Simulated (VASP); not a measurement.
# Ta7O20 (a cell with a defect) in VASP: single point with PBEsol

Aim: the single point of Ta7O20 (a cell with a defect) with PBEsol.

All numbers are computed with VASP 6.6.1; they aren't measurements. Logs are shortened: lines on timing, memory, paths and dates and some standing lists are left out, and cuts for length are marked.

## Step 1: The cell of the first run

The cell holds a defect, 27 atoms: a = 12.485 Å, b = 6.739 Å, c = 13.259 Å, α = 68.55°, β = 30.16°, γ = 81.28°.

## Step 2: Single point, PBEsol, collinear spin

Contents of INCAR:

```
SYSTEM = Ta7O20
PREC = Accurate ; ENCUT = 520
EDIFF = 1E-6 ; ISMEAR = -1
SIGMA = 0.01 ; LREAL = .FALSE.
LASPH = .TRUE. ; NELM = 200
ALGO = Normal ; ISIF = 2
LWAVE = .FALSE. ; LCHARG = .TRUE.
ISPIN = 2 ; MAGMOM = 0 0 -0.01 0 0 -0.01 -0.01 -0.01 0 0.01 0.08 0 0 0.25 0.04 0 0 0.29 0.2 0 0.01 0.01 0.13 0 -0.02 0.01 0
LORBIT = 11 ; NUPDOWN = 1.0
LMAXMIX = 4 ; GGA = PS
LELF = .TRUE. ; LVHAR = .TRUE.
NBANDS = 122 ; GGA_COMPAT = .FALSE.
```

Contents of KPOINTS:

```
Automatic mesh
0
Gamma
  1 1 1
  0.25 0.25 0.25
```

Contents of POSCAR:

```
Ta7O20
1.0
    0.0000000000     11.9634190400      3.5705368700
    5.7157003600      0.0000000000      3.5705368700
    5.7157003600     11.9634190400      0.0000000000
Ta O
7 20
Direct
    0.1271977967      0.3566838620      0.7396378836
    0.5931644646      0.8992739190      0.2427615851
    0.4002215920      0.1197629082      0.7610526795
    0.2477418667      0.2492276855      0.3795748745
    0.7783129683      0.7242506898      0.8727281685
    0.1901685004      0.3128017704      0.1255084634
    0.7513633850      0.7452782597      0.6094664428
    0.3653384977      0.6427275827      0.5333334634
    0.8224869018      0.1472997303      0.0689532089
   -0.1830213872      0.5361097365      1.1985861335
    0.6324084421      0.3743826972      0.5319849516
    0.4609962438      0.5544616612      0.1686388802
    0.9380088860      0.0457056025      0.6774225156
   -0.0895025528      1.0761771240      0.4355964194
    0.5154170519      0.4549084516      0.8400396358
    0.4156911836      0.0556894859      0.2980300390
    0.9521035969      0.5605324963      0.8077543404
    0.1109240788      0.5437902283      0.1046342422
    0.5321068967      0.8896959700      0.6976360742
    0.1879268718      0.2912636330      0.5758634784
    0.7134813037      0.8099313637      0.0551247981
    0.2237364867      0.1468583751      1.0096109618
    0.9744740830      0.6975037914      0.3722813875
    0.2564354911      0.1765325676      0.7457615102
    0.8353257278      0.7330486069      0.1621206632
    0.2415735233      0.2893399358      0.2421075771
    0.7971122556      0.6925941805      0.7241901109
```

Potentials or basis: VASP PAW PBE potentials, release 64 (Ta_pv, O).

Started as:

```console
$ cat potpaw_PBE.64/Ta_pv/POTCAR potpaw_PBE.64/O/POTCAR > POTCAR
$ mpirun -np 1 vasp_std > vasp.out
```

OUTCAR:

```text
SYSTEM = Ta7O20
   PREC = Accurate
   ENCUT = 520
   EDIFF = 1E-6
   ISMEAR = -1
   LREAL = .FALSE.
   LASPH = .TRUE.
   NELM = 200
   ISIF = 2
   ISPIN = 2
   LORBIT = 11
   NUPDOWN = 1.0
   GGA = PS

 ion  position               nearest neighbor table
   1  0.127  0.357  0.740-  20 1.80  24 1.91   8 1.96   9 1.98  17 2.02   2 3.57
   2  0.593  0.899  0.243-  21 1.78   9 1.88   8 1.90  16 1.90  25 2.41   1 3.57
   3  0.400  0.120  0.761-  11 1.74  22 1.87  19 1.90  24 1.94
   4  0.248  0.249  0.380-  26 1.81  16 1.88  13 1.92  12 1.93  20 2.13   5 3.57   5 3.61
   5  0.778  0.724  0.873-  17 1.85  27 1.86  12 1.90  13 1.91  21 2.08   4 3.57   4 3.61
   6  0.190  0.313  0.126-  18 1.78  15 1.92  14 1.93  22 1.95  26 2.08
   7  0.751  0.745  0.609-  23 1.75  15 1.91  27 1.95  14 1.97  19 2.07
   8  0.365  0.643  0.533-   2 1.90   1 1.96
   9  0.822  0.147  0.069-   2 1.88   1 1.98
  10  0.817  0.536  0.199-  25 1.22
  11  0.632  0.374  0.532-   3 1.74
  12  0.461  0.554  0.169-   5 1.90   4 1.93
  13  0.938  0.046  0.677-   5 1.91   4 1.92
  14  0.910  0.076  0.436-   6 1.93   7 1.97
  15  0.515  0.455  0.840-   7 1.91   6 1.92
  16  0.416  0.056  0.298-   4 1.88   2 1.90
  17  0.952  0.561  0.808-   5 1.85   1 2.02
  18  0.111  0.544  0.105-   6 1.78
  19  0.532  0.890  0.698-   3 1.90   7 2.07
  20  0.188  0.291  0.576-   1 1.80   4 2.13
  21  0.713  0.810  0.055-   2 1.78   5 2.08
  22  0.224  0.147  0.010-   3 1.87   6 1.95
  23  0.974  0.698  0.372-   7 1.75
  24  0.256  0.177  0.746-   1 1.91   3 1.94
  25  0.835  0.733  0.162-  10 1.22   2 2.41
  26  0.242  0.289  0.242-   4 1.81   6 2.08
  27  0.797  0.693  0.724-   5 1.86   7 1.95

  LATTYP: Found a face centered orthorhombic cell.
 ALAT       =     7.1410737400
 B/A-ratio  =     1.6007957817
 C/A-ratio  =     3.3505938954

  Lattice vectors:

 A1 = (   5.7157003600,  11.9634190400,   0.0000000000)
 A2 = (   0.0000000000,  11.9634190400,   3.5705368700)
 A3 = (   5.7157003600,   0.0000000000,   3.5705368700)

Analysis of symmetry for initial positions (statically):
=====================================================================
 Subroutine PRICEL returns:
 Original cell was already a primitive cell.

 Routine SETGRP: Setting up the symmetry group for a
 face centered orthorhombic supercell.

 Subroutine GETGRP returns: Found  1 space group operations
 (whereof  1 operations were pure point group operations)
 out of a pool of  8 trial point group operations.

The static configuration has the point symmetry C_1 .

Analysis of symmetry for dynamics (positions and initial velocities):
=====================================================================
 Subroutine PRICEL returns:
 Original cell was already a primitive cell.

 Routine SETGRP: Setting up the symmetry group for a
 face centered orthorhombic supercell.

 Subroutine GETGRP returns: Found  1 space group operations
 (whereof  1 operations were pure point group operations)
 out of a pool of  8 trial point group operations.

The dynamic configuration has the point symmetry C_1 .

Analysis of structural, dynamic, and magnetic symmetry:
=====================================================================
 Subroutine PRICEL returns:
 Original cell was already a primitive cell.

 Routine SETGRP: Setting up the symmetry group for a
 face centered orthorhombic supercell.

 Subroutine GETGRP returns: Found  1 space group operations
 (whereof  1 operations were pure point group operations)
 out of a pool of  8 trial point group operations.

The overall configuration has the point symmetry C_1 .

 Subroutine INISYM returns: Found  1 space group operations
 (whereof  1 operations are pure point group operations),
 and found     1 'primitive' translations

----------------------------------------------------------------------------------------
[... 100 lines left out ...]
  0.250000  0.250000  0.250000      2.000000
  0.000000  0.000000 -0.250000      2.000000
 -0.250000 -0.000000  0.000000      2.000000
 -0.000000 -0.250000  0.000000      2.000000
   k-points           NKPTS =      4   k-points in BZ     NKDIM =      4   number of bands    NBANDS=    122
   number of dos      NEDOS =    301   number of ions     NIONS =     27
   total plane-waves  NPLWV = 480000
   dimension x,y,z NGX =    96 NGY =   50 NGZ =  100
   dimension x,y,z NGXF=   192 NGYF=  100 NGZF=  200
   ions per type =               7  20
   NGX,Y,Z   is equivalent  to a cutoff of  12.78, 12.33, 12.54 a.u.
   NGXF,Y,Z  is equivalent  to a cutoff of  25.57, 24.67, 25.08 a.u.
 SYSTEM =  Ta7O20
   PREC   = accura    normal or accurate (medium, high low for compatibility)
   ISTART =      0    job   : 0-new  1-cont  2-samecut
   ICHARG =      2    charge: 1-file 2-atom 10-const
   ISPIN  =      2    spin polarized calculation?
   LNONCOLLINEAR =      F non collinear calculations
   LSORBIT =      F    spin-orbit coupling
   LASPH  =      T    aspherical Exc in radial PAW
   ENCUT  =  520.0 eV  38.22 Ry    6.18 a.u.  23.21 12.53 24.65*2*pi/ulx,y,z
   NELM   =    200;   NELMIN=  2; NELMDL= -5     # of ELM steps
   EDIFF  = 0.1E-05   stopping-criterion for ELM
   LREAL  =      F    real-space projection
   EDIFFG = 0.1E-04   stopping-criterion for IOM
   NSW    =      0    number of steps for IOM
   IBRION =     -1    ionic relax: 0-MD 1-quasi-New 2-CG
   NFREE  =      0    steps in history (QN), initial steepest desc. (CG)
   ISIF   =      2    stress and relaxation
   ISYM   =      2    0-nonsym 1-usesym 2-fastsym
   POTIM  = 0.5000    time-step for ionic-motion
   TEBEG  =    0.0;   TEEND  =   0.0 temperature during run
   PSTRESS=    0.0 pullay stress
   NELECT =     197.0000    total number of electrons
   NUPDOWN=       1.0000    fix difference up-down
   EMIN   =  10.00;   EMAX   =-10.00  energy-range for DOS
   EFERMI =   0.00;   METHOD = LEGACY
   ISMEAR =    -1;   SIGMA  =   0.01  broadening in eV -4-tet -1-fermi 0-gaus
   EFERMI_NEDOS =   21; number of points for ismear=-14 and -15
   IALGO  =     38    algorithm
   IMIX   =      4    mixing-type and parameters
     AMIX     =   0.40;   BMIX     =  1.00
     AMIX_MAG =   1.60;   BMIX_MAG =  1.00
  volume/ion in A,a.u.               =      18.09       122.05
  Fermi-wavevector in a.u.,A,eV,Ry     =   1.209672  2.285948 19.909478  1.463305
  Thomas-Fermi vector in A             =   2.345242
   LORBIT       =     11    0 simple, 1 ext, 2 COOP (PROOUT), +10 PAW based schemes
   GGA     = PS    functional components
   LHFCALC =     F    Hartree Fock is set to
   AEXX    =    0.0000 exact exchange contribution
   IVDW    =     0    specifies the selected vdW correction
   LEPSILON=     F    determine dielectric tensor
   LRPA    =     F    only Hartree local field effects (RPA)
 spin polarized calculation
  energy-cutoff  :      520.00
  volume of cell :      488.30
 maximum number of plane-waves:     13156
 NGX is ok and might be reduce to    96

 number of electron     196.9999994 magnetization       0.9999991

 Free energy of the ion-electron system (eV)
  ---------------------------------------------------
  ext. energy  EPLUGINS =         0.00000000
  ---------------------------------------------------
  free energy    TOTEN  =      -254.05592195 eV

  energy without entropy =     -254.05592173  energy(sigma->0) =     -254.05592184

 E-fermi :  -0.7743     XC(G=0):  -8.3742

 val. band max:       -0.9080625891   @ k =  -0.2500  -0.0000   0.0000
 cond. band min:      -0.6400008185   @ k =   0.0000   0.0000  -0.2500
 fundamental gap:      0.2680617706
 Fermi energy:        -0.8359360378

 spin component 1

 k-point     1 :       0.2500    0.2500    0.2500
  band No.  band energies     occupation
      1     -35.9964      1.00000
      2     -35.8892      1.00000
      3     -35.8798      1.00000
      4     -35.8331      1.00000
      5     -35.7534      1.00000
      6     -35.6708      1.00000
[... 441 lines left out ...]
    109       3.7386      0.00000
    110       3.8277      0.00000
 Fermi energy:        -0.7742747522

 spin component 2

 k-point     1 :       0.2500    0.2500    0.2500
  band No.  band energies     occupation
      1     -35.9979      1.00000
      2     -35.8932      1.00000
      3     -35.8794      1.00000
      4     -35.8338      1.00000
      5     -35.7560      1.00000
      6     -35.6698      1.00000
[... 441 lines left out ...]
    109       3.7436      0.00000
    110       3.8324      0.00000
 [bands above 110 left out]

------------------------ aborting loop because EDIFF is reached ----------------------------------------

  FORCE on cell =-STRESS in cart. coord.  units (eV):
  Direction    XX          YY          ZZ          XY          YZ          ZX
  --------------------------------------------------------------------------------------
  -------------------------------------------------------------------------------------
  Total        2.1391590      0.2923692      5.4708121      3.1974458      1.4573688     -0.0069403
  in kB        7.0188404      0.9592989     17.9503987     10.4912077      4.7818041     -0.0227721
  external PRESSURE =       8.6428460 kB  Pullay stress =       0.0000000 kB

 VOLUME and BASIS-vectors are now :
 -----------------------------------------------------------------------------
  energy-cutoff  :      520.00
  volume of cell :      488.30
      direct lattice vectors                 reciprocal lattice vectors
     0.000000000 11.963419040  3.570536870    -0.087478344  0.041794072  0.140034963
     5.715700360  0.000000000  3.570536870     0.087478344 -0.041794072  0.140034963
     5.715700360 11.963419040  0.000000000     0.087478344  0.041794072 -0.140034963

 POSITION                                       TOTAL-FORCE (eV/Angst)
 -----------------------------------------------------------------------------------
      6.26625     10.37032      1.72772         0.185896      0.097004     -0.010679
      6.52753     10.00053      5.32881         0.121053      0.127569     -0.028335
      5.03448     13.89281      1.85662         0.009156     -0.129869     -0.245104
      3.59405      7.50485      1.77445         0.127286      0.169142      0.023580
      9.12785     19.75210      5.36496         0.102839      0.035107      0.041161
      2.50525      3.77658      1.79587        -0.131280      0.115230      0.022660
[... 19 lines left out ...]
      3.03759      5.78648      1.89565        -0.078300     -0.209298      0.003640
      8.09791     18.19998      5.31905        -0.085332     -0.045986      0.002372
 -----------------------------------------------------------------------------------
    total drift:                                0.000289     -0.001548      0.000476

  FREE ENERGIE OF THE ION-ELECTRON SYSTEM (eV)
  ---------------------------------------------------
  free  energy   TOTEN  =      -254.0559219486 eV

  energy  without entropy=     -254.0559217327  energy(sigma->0) =     -254.05592184

 total charge

# of ion       s       p       d       tot
------------------------------------------
    1        0.364   6.332   2.259   8.954
    2        0.374   6.329   2.391   9.094
    3        0.382   6.300   2.483   9.165
    4        0.362   6.339   2.287   8.988
    5        0.371   6.346   2.306   9.024
    6        0.371   6.330   2.356   9.056
[... 19 lines left out ...]
   26        1.570   3.488   0.000   5.058
   27        1.564   3.515   0.000   5.079
--------------------------------------------------
tot         34.096 113.443  16.461 164.000

 magnetization (x)

# of ion       s       p       d       tot
------------------------------------------
    1        0.000   0.000   0.001   0.002
    2       -0.000  -0.001  -0.003  -0.004
    3        0.000   0.002  -0.015  -0.013
    4       -0.000  -0.000  -0.002  -0.003
    5       -0.000   0.000  -0.001  -0.001
    6       -0.002   0.006  -0.040  -0.036
[... 19 lines left out ...]
   26        0.000   0.016   0.000   0.017
   27        0.000   0.003   0.000   0.003
--------------------------------------------------
tot          0.009   0.907  -0.086   0.831
```

Wall time 40 min (1 thread of Oxide Virtual Turin-like, shared host); peak memory 1.4 GiB.

What came out:

```
Free energy                                           : -254.0559 eV
Pressure                                              : 0.9 GPa
Largest force                                         : 1.307 eV/Å
Net moment                                            : 1.00 μB per cell
Site moments                                          : Ta +0.00, -0.00, -0.01, -0.04, -0.03 (each value once); O +0.01, -0.00, -0.01, +0.06, +0.00, +0.23, +0.03, +0.25, +0.19, +0.11, +0.02 (each value once) μB
Valence electrons inside the program's atomic spheres : Ta 8.95, 9.09, 9.16, 8.99, 9.02, 9.06, 9.08; O 5.06, 5.07, 4.88, 4.96, 5.08, 5.03, 5.09, 4.93, 5.00, 5.05, 4.95 (each value once)
```

Forces on the atoms (eV/Å):
```
Ta   0.186  0.097 -0.011
Ta   0.121  0.128 -0.028
Ta   0.009 -0.130 -0.245
Ta   0.127  0.169  0.024
Ta   0.103  0.035  0.041
Ta  -0.131  0.115  0.023
Ta   0.199  0.014 -0.096
O    0.015  0.053 -0.048
O    0.065  0.083  0.093
O   -1.001  0.167 -0.824
O    0.021  0.060  0.369
O    0.082 -0.025 -0.035
O    0.062 -0.031 -0.005
O    0.096 -0.006 -0.087
O   -0.056  0.021 -0.028
O   -0.013 -0.031 -0.028
O   -0.088  0.083  0.007
O    0.137 -0.168  0.082
O   -0.089  0.075  0.002
O   -0.178 -0.151 -0.003
O   -0.222 -0.115 -0.006
O    0.045  0.052 -0.105
O   -0.257  0.004  0.081
O   -0.051  0.005 -0.006
O    0.981 -0.248  0.828
O   -0.078 -0.209  0.004
O   -0.085 -0.046  0.002
```

Caveat: the k points lie up to 0.54 Å⁻¹ apart; the standard files for N, O and F lose accuracy on very short bonds; the PAW data sets were made with another functional, which shifts forces and pressure a little; spin-orbit coupling is left out, which moves the levels of the heavy elements; the total moment is fixed, so each spin has its own Fermi level and the state may be an excited one.
